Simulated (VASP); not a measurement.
# YN2 in VASP: notebook, part 2 of 2

VASP 6.6.1. The steps go on from the part before.

**3. Single point, PBEsol (atom 2 (N) moved 0.08 Å along y)**

Contents of INCAR:

```
PREC = Accurate
ENCUT = 520
EDIFF = 1E-7
ISMEAR = 0
SIGMA = 0.05
LREAL = F
LASPH = T
NELM = 60
ALGO = Normal
ISIF = 2
LWAVE = F
LCHARG = T
GGA = PS
LELF = T
LVHAR = T
NBANDS = 18
```

Contents of KPOINTS:

```
Automatic mesh
0
Gamma
  10 10 10
```

Contents of POSCAR:

```
YN2
1.0
    3.4508622678      0.0000000000      0.0000000000
   -1.7254311339      2.9885343889      0.0000000000
    0.0000000000      0.0000000000      3.1854056289
Y N
1 2
Direct
    0.0000000000      0.0000000000      0.0000000000
    0.3467178204      0.6934356409      0.5000000000
    0.6666666667      0.3333333333      0.5000000000
```

Potentials or basis: VASP PAW PBE potentials, release 64 (Y_sv, N).

On the command line:

```console
$ cat potpaw_PBE.64/Y_sv/POTCAR potpaw_PBE.64/N/POTCAR > POTCAR
$ mpirun -np 1 vasp_std > vasp.out
```

OUTCAR:

```text
PREC = Accurate
   ENCUT = 520
   EDIFF = 1E-7
   ISMEAR = 0
   LREAL = F
   LASPH = T
   NELM = 60
   ISIF = 2
   GGA = PS

 ion  position               nearest neighbor table
   1  0.000  0.000  0.000-   2 2.52   2 2.52   2 2.52   2 2.52   3 2.55   3 2.55   3 2.55   3 2.55
                             3 2.55   3 2.55   2 2.61   2 2.61
   2  0.347  0.693  0.500-   1 2.52   1 2.52   1 2.52   1 2.52   1 2.61   1 2.61
   3  0.667  0.333  0.500-   1 2.55   1 2.55   1 2.55   1 2.55   1 2.55   1 2.55

  LATTYP: Found a hexagonal cell.
 ALAT       =     3.4508622678
 C/A-ratio  =     0.9230752727

  Lattice vectors:

 A1 = (   3.4508622678,   0.0000000000,   0.0000000000)
 A2 = (  -1.7254311339,   2.9885343889,   0.0000000000)
 A3 = (   0.0000000000,   0.0000000000,   3.1854056289)

Analysis of symmetry for initial positions (statically):
=====================================================================
 Subroutine PRICEL returns:
 Original cell was already a primitive cell.

 Routine SETGRP: Setting up the symmetry group for a
 hexagonal supercell.

 Subroutine GETGRP returns: Found  4 space group operations
 (whereof  4 operations were pure point group operations)
 out of a pool of 24 trial point group operations.

The static configuration has the point symmetry C_2v.

Analysis of symmetry for dynamics (positions and initial velocities):
=====================================================================
 Subroutine PRICEL returns:
 Original cell was already a primitive cell.

 Routine SETGRP: Setting up the symmetry group for a
 hexagonal supercell.

 Subroutine GETGRP returns: Found  4 space group operations
 (whereof  4 operations were pure point group operations)
 out of a pool of 24 trial point group operations.

The dynamic configuration has the point symmetry C_2v.

 Subroutine INISYM returns: Found  4 space group operations
 (whereof  4 operations are pure point group operations),
 and found     1 'primitive' translations

----------------------------------------------------------------------------------------

                                     Primitive cell

  volume of cell :      32.8512

  direct lattice vectors                    reciprocal lattice vectors
     3.450862268  0.000000000  0.000000000     0.289782646  0.167306089  0.000000000
    -1.725431134  2.988534389  0.000000000     0.000000000  0.334612178  0.000000000
     0.000000000  0.000000000  3.185405629     0.000000000  0.000000000  0.313931761

  length of vectors
     3.450862268  3.450862268  3.185405629     0.334612178  0.334612178  0.313931761

  position of ions in fractional coordinates (direct lattice)
     0.000000000  0.000000000  0.000000000
     0.346717820  0.693435641  0.500000000
     0.666666667  0.333333333  0.500000000

  ion indices of the primitive-cell ions
   primitive index   ion index
                 1           1
                 2           2
                 3           3

----------------------------------------------------------------------------------------

 KPOINTS: Automatic mesh

Automatic generation of k-mesh.
 Grid dimensions read from file:
 generate k-points for:   10   10   10

 Generating k-lattice:

  Cartesian coordinates                     Fractional coordinates (reciprocal lattice)
     0.028978265  0.016730609  0.000000000     0.100000000  0.000000000  0.000000000
     0.000000000  0.033461218  0.000000000     0.000000000  0.100000000  0.000000000
     0.000000000  0.000000000  0.031393176     0.000000000  0.000000000  0.100000000

  Length of vectors
     0.033461218  0.033461218  0.031393176

  Shift w.r.t. Gamma in fractional coordinates (k-lattice)
     0.000000000  0.000000000  0.000000000

 Subroutine IBZKPT returns following result:
 ===========================================

 Found    186 irreducible k-points:

 Following reciprocal coordinates:
            Coordinates               Weight
  0.000000  0.000000  0.000000      1.000000
  0.100000  0.000000  0.000000      4.000000
  0.000000  0.100000  0.000000      2.000000
  0.200000  0.000000  0.000000      4.000000
  0.000000  0.200000  0.000000      2.000000
  0.300000 -0.000000  0.000000      4.000000
[... 16 lines left out ...]
  0.200000  0.200000  0.000000      4.000000
 -0.400000  0.200000  0.000000      2.000000
 [... further k-points ...]
   k-points           NKPTS =    186   k-points in BZ     NKDIM =    186   number of bands    NBANDS=     18
   number of dos      NEDOS =    301   number of ions     NIONS =      3
   total plane-waves  NPLWV =  18816
   dimension x,y,z NGX =    28 NGY =   28 NGZ =   24
   dimension x,y,z NGXF=    56 NGYF=   56 NGZF=   48
   ions per type =               1   2
   NGX,Y,Z   is equivalent  to a cutoff of  13.49, 13.49, 12.53 a.u.
   NGXF,Y,Z  is equivalent  to a cutoff of  26.98, 26.98, 25.05 a.u.
 SYSTEM =  unknown system
   PREC   = accura    normal or accurate (medium, high low for compatibility)
   ISTART =      0    job   : 0-new  1-cont  2-samecut
   ICHARG =      2    charge: 1-file 2-atom 10-const
   ISPIN  =      1    spin polarized calculation?
   LNONCOLLINEAR =      F non collinear calculations
   LSORBIT =      F    spin-orbit coupling
   LASPH  =      T    aspherical Exc in radial PAW
   ENCUT  =  520.0 eV  38.22 Ry    6.18 a.u.   6.42  6.42  5.92*2*pi/ulx,y,z
   NELM   =     60;   NELMIN=  2; NELMDL= -5     # of ELM steps
   EDIFF  = 0.1E-06   stopping-criterion for ELM
   LREAL  =      F    real-space projection
   EDIFFG = 0.1E-05   stopping-criterion for IOM
   NSW    =      0    number of steps for IOM
   IBRION =     -1    ionic relax: 0-MD 1-quasi-New 2-CG
   NFREE  =      0    steps in history (QN), initial steepest desc. (CG)
   ISIF   =      2    stress and relaxation
   ISYM   =      2    0-nonsym 1-usesym 2-fastsym
   POTIM  = 0.5000    time-step for ionic-motion
   TEBEG  =    0.0;   TEEND  =   0.0 temperature during run
   PSTRESS=    0.0 pullay stress
   NELECT =      21.0000    total number of electrons
   NUPDOWN=      -1.0000    fix difference up-down
   EMIN   =  10.00;   EMAX   =-10.00  energy-range for DOS
   EFERMI =   0.00;   METHOD = LEGACY
   ISMEAR =     0;   SIGMA  =   0.05  broadening in eV -4-tet -1-fermi 0-gaus
   EFERMI_NEDOS =   21; number of points for ismear=-14 and -15
   IALGO  =     38    algorithm
   IMIX   =      4    mixing-type and parameters
     AMIX     =   0.40;   BMIX     =  1.00
     AMIX_MAG =   1.60;   BMIX_MAG =  1.00
  volume/ion in A,a.u.               =      10.95        73.90
  Fermi-wavevector in a.u.,A,eV,Ry     =   1.410255  2.664996 27.059536  1.988820
  Thomas-Fermi vector in A             =   2.532228
   LORBIT       =      0    0 simple, 1 ext, 2 COOP (PROOUT), +10 PAW based schemes
   GGA     = PS    functional components
   LHFCALC =     F    Hartree Fock is set to
   AEXX    =    0.0000 exact exchange contribution
   IVDW    =     0    specifies the selected vdW correction
   LEPSILON=     F    determine dielectric tensor
   LRPA    =     F    only Hartree local field effects (RPA)
 non-spin polarized calculation
 Gauss-broadening in eV      SIGMA  =   0.05
  energy-cutoff  :      520.00
  volume of cell :       32.85
 maximum number of plane-waves:       912
 NGX is ok and might be reduce to    28
   NGX = 13   NGY = 13   NGZ = 11

 number of electron      20.9999997 magnetization

 Free energy of the ion-electron system (eV)
  ---------------------------------------------------
  ext. energy  EPLUGINS =         0.00000000
  ---------------------------------------------------
  free energy    TOTEN  =       -24.04500454 eV

  energy without entropy =      -24.04368928  energy(sigma->0) =      -24.04434691

 E-fermi :   6.3928     XC(G=0): -12.3409

 val. band max:        6.3827662195   @ k =   0.1000   0.1000   0.4000
 cond. band min:       6.4066924324   @ k =   0.0000   0.0000   0.2000
 fundamental gap:      0.0239262129
 Fermi energy:         6.3928136429

 k-point     1 :       0.0000    0.0000    0.0000
  band No.  band energies     occupation
      1     -35.5774      2.00000
      2     -15.3413      2.00000
      3     -15.3378      2.00000
      4     -15.3157      2.00000
      5     -11.2602      2.00000
      6      -3.3789      2.00000
[... 481 lines left out ...]
      5      -9.3906      2.00000
      6      -6.1171      2.00000
[... 10 lines left out ...]
     17      13.4874      0.00000
     18      14.5172      0.00000

 [... further k-points ...]

------------------------ aborting loop because EDIFF is reached ----------------------------------------

  FORCE on cell =-STRESS in cart. coord.  units (eV):
  Direction    XX          YY          ZZ          XY          YZ          ZX
  --------------------------------------------------------------------------------------
  -------------------------------------------------------------------------------------
  Total        0.8349656     -0.7829145      0.0901837      0.0000000      0.0000000      0.0000000
  in kB       40.7219460    -38.1833713      4.3983342      0.0000000      0.0000000      0.0000000
  external PRESSURE =       2.3123030 kB  Pullay stress =       0.0000000 kB

 VOLUME and BASIS-vectors are now :
 -----------------------------------------------------------------------------
  energy-cutoff  :      520.00
  volume of cell :       32.85
      direct lattice vectors                 reciprocal lattice vectors
     3.450862268  0.000000000  0.000000000     0.289782646  0.167306089  0.000000000
    -1.725431134  2.988534389  0.000000000     0.000000000  0.334612178  0.000000000
     0.000000000  0.000000000  3.185405629     0.000000000  0.000000000  0.313931761

 POSITION                                       TOTAL-FORCE (eV/Angst)
 -----------------------------------------------------------------------------------
      0.00000      0.00000      0.00000        -0.000000      0.044396      0.000000
     -0.00000      2.07236      1.59270        -0.000000      1.581708      0.000000
      1.72543      0.99618      1.59270         0.000000     -1.626104      0.000000
 -----------------------------------------------------------------------------------
    total drift:                               -0.000000     -0.000034      0.000000

  FREE ENERGIE OF THE ION-ELECTRON SYSTEM (eV)
  ---------------------------------------------------
  free  energy   TOTEN  =       -24.0450045414 eV

  energy  without entropy=      -24.0436892754  energy(sigma->0) =      -24.04434691
```

It took 2.8 min on 1 thread of Intel Xeon 8259CL, shared host; peak memory 0.25 GiB.

What came out:

- Free energy: -24.0450 eV
- Pressure: 0.2 GPa
- Largest force: 1.626 eV/Å
- Band gap on the k mesh: zero (an odd number of electrons rules out a gap without spin polarisation)

Forces in eV/Å, atoms in the order of the input:
```
Y    0.000  0.044  0.000
N    0.000  1.582  0.000
N    0.000 -1.626  0.000
```

Caveat: the cell differs from its parent crystal (atom 2 (N) moved 0.08 Å along y); the PAW data sets were made with another functional, which shifts forces and pressure a little.

**4. Single point, PBEsol**

Contents of INCAR:

```
  PREC = Accurate
  ENCUT = 520
  EDIFF = 1E-6
  ISMEAR = 0
  SIGMA = 0.05
  LREAL = False
  LASPH = True
  NELM = 80
  ALGO = Normal
  ISIF = 2
  LWAVE = False
  LCHARG = True
  GGA = PS
  LELF = True
  LVHAR = True
  NBANDS = 18
```

Contents of KPOINTS:

```
regular mesh
0
Gamma
  10 10 10
```

Contents of POSCAR:

```
YN2
1.0
    3.4508622678      0.0345086227      0.0000000000
   -1.6955457900      2.9712800775      0.0000000000
    0.0000000000      0.0000000000      3.1854056289
Y N
1 2
Direct
    0.0000000000      0.0000000000      0.0000000000
    0.3333333333      0.6666666667      0.5000000000
    0.6666666667      0.3333333333      0.5000000000
```

On the command line:

```console
$ cat potpaw_PBE.64/Y_sv/POTCAR potpaw_PBE.64/N/POTCAR > POTCAR
$ mpirun -np 1 vasp_std > vasp.out
```

Run time: 4 min. Hardware: 1 thread of Intel Xeon 8259CL, shared host; peak memory 0.32 GiB.

Results (log left out):

- Free energy: -23.9762 eV
- Pressure: 0.0 GPa
- Largest force: 0.202 eV/Å
- Band gap on the k mesh: zero (an odd number of electrons rules out a gap without spin polarisation)

Forces in eV/Å, atoms in the order of the input:
```
Y    0.000  0.000  0.000
N    0.199 -0.035  0.000
N   -0.199  0.035  0.000
```

Stress tensor (GPa, compression positive):
```
-0.08 -0.50  0.00
-0.50  0.08  0.00
 0.00  0.00 -0.14
```

Levels at points of the mesh, in eV from the Fermi level:
```tsv
k point	band 8	band 9	band 10	band 11	band 12	band 13
(0.00, 0.00, 0.00)	-5.58	-3.37	-0.67	0.45	0.58	0.75
(0.50, 0.00, 0.00)	-4.27	-3.78	-1.04	1.63	1.77	1.98
(0.00, 0.50, 0.00)	-4.38	-3.75	-1.10	1.76	1.78	2.12
(0.50, 0.50, 0.00)	-4.49	-3.71	-1.16	1.89	1.94	2.12
(0.00, 0.00, 0.50)	-4.79	-4.77	-1.77	-1.69	-0.75	2.28
(0.50, 0.00, 0.50)	-4.57	-3.77	-2.53	1.54	2.82	6.13
(0.00, 0.50, 0.50)	-4.63	-3.70	-2.63	1.61	2.86	6.17
(0.50, 0.50, 0.50)	-4.69	-3.62	-2.72	1.69	2.90	6.29
```

Caveat: the PAW data sets were made with another functional, which shifts forces and pressure a little.

**5. Relaxation of shape and atoms at fixed volume, PBEsol (10.51 Å³/atom)**

This run uses another cell than the first one, of 10.51 Å³/atom.

Contents of INCAR:

```
SYSTEM = YN2
ALGO = Normal
EDIFF = 1E-7
EDIFFG = -0.01
ENCUT = 600
GGA = PS
IBRION = 2
ISIF = 4
ISMEAR = 0
LASPH = .True.
LCHARG = .False.
LREAL = .False.
LWAVE = .False.
NELM = 80
NSW = 60
PREC = Accurate
SIGMA = 0.05
```

Contents of KPOINTS:

```
k-points
0
Gamma
  10 10 10
  0 0 0
```

Contents of POSCAR:

```
YN2
1.0
    3.4042232767      0.0000000000      0.0000000000
   -1.7021116384      2.9481438378      0.0000000000
    0.0000000000      0.0000000000      3.1423543295
Y N
1 2
Direct
    0.0000000000      0.0000000000      0.0000000000
    0.3333333333      0.6666666667      0.5000000000
    0.6666666667      0.3333333333      0.5000000000
```

On the command line:

```console
$ cat potpaw_PBE.64/Y_sv/POTCAR potpaw_PBE.64/N/POTCAR > POTCAR
$ mpirun -np 1 vasp_std > vasp.out
```

Run time: 94 s. Hardware: 1 thread of Intel Xeon 8259CL, shared host; peak memory 0.21 GiB.

The run converged. Its results:

```yaml
Free_energy: -23.9487 eV
Pressure_after_relaxing: 7.8 GPa
Band_gap_on_the_k_mesh: zero (an odd number of electrons rules out a gap without spin polarisation)
```

Stress tensor (GPa, compression positive):
```
7.74 0.00 0.00
0.00 7.74 0.00
0.00 0.00 7.83
```

Final structure:
```
Y N
1.0
     3.40422    0.00000    0.00000
    -1.70211    2.94814    0.00000
     0.00000    0.00000    3.14235
Y N
1 2
Cartesian
  0.0000 0.0000 0.0000
  0.0000 1.9654 1.5712
  1.7021 0.9827 1.5712
```

Levels at points of the mesh, in eV from the Fermi level:
```tsv
k point	band 8	band 9	band 10	band 11	band 12	band 13
(0.00, 0.00, 0.00)	-5.84	-3.46	-0.78	0.55	0.55	0.80
(0.50, 0.00, 0.00)	-4.47	-3.92	-1.14	1.89	2.00	2.09
(0.00, 0.00, 0.50)	-4.99	-4.99	-1.85	-1.85	-0.80	2.44
(0.50, 0.00, 0.50)	-4.83	-3.73	-2.58	1.78	2.99	6.50
```

Caveat: the relaxation stopped at its first step, so nothing moved; the PAW data sets were made with another functional, which shifts forces and pressure a little.

**6. Summary**

```csv
task,cell,cutoff (eV),gap on the mesh (eV),pressure (GPa),largest force (eV/Å)
single point,"a = 3.451, b = 3.451, c = 3.185 Å, angles 90.0, 90.0, 120.0°, 3 atoms, atomic positions A",520,none,0.0,-
single point,"a = 3.451, b = 3.451, c = 3.185 Å, angles 90.0, 90.0, 120.0°, 3 atoms, atomic positions B",520,none,0.2,1.63
single point,"a = 3.451, b = 3.421, c = 3.185 Å, angles 90.0, 90.0, 119.1°, 3 atoms, atomic positions A",520,none,0.0,0.20
relaxation of shape and atoms at fixed volume,"relaxed from a = 3.404, b = 3.404, c = 3.142 Å, angles 90.0, 90.0, 120.0°, 3 atoms, atomic positions A",600,none,7.8,-
```

Alike in all rows: level PBEsol; potentials or basis VASP PAW PBE potentials, release 64 (Y_sv, N); no spin polarisation; k mesh 10 × 10 × 10; smearing gaussian 0.05 eV.

Caveats: the PAW data sets were made with another functional, which shifts forces and pressure a little; the relaxation stopped at its first step, so nothing moved (at least some runs).

Total energies depend on the potentials used, so only differences within one code and one set of settings carry meaning.
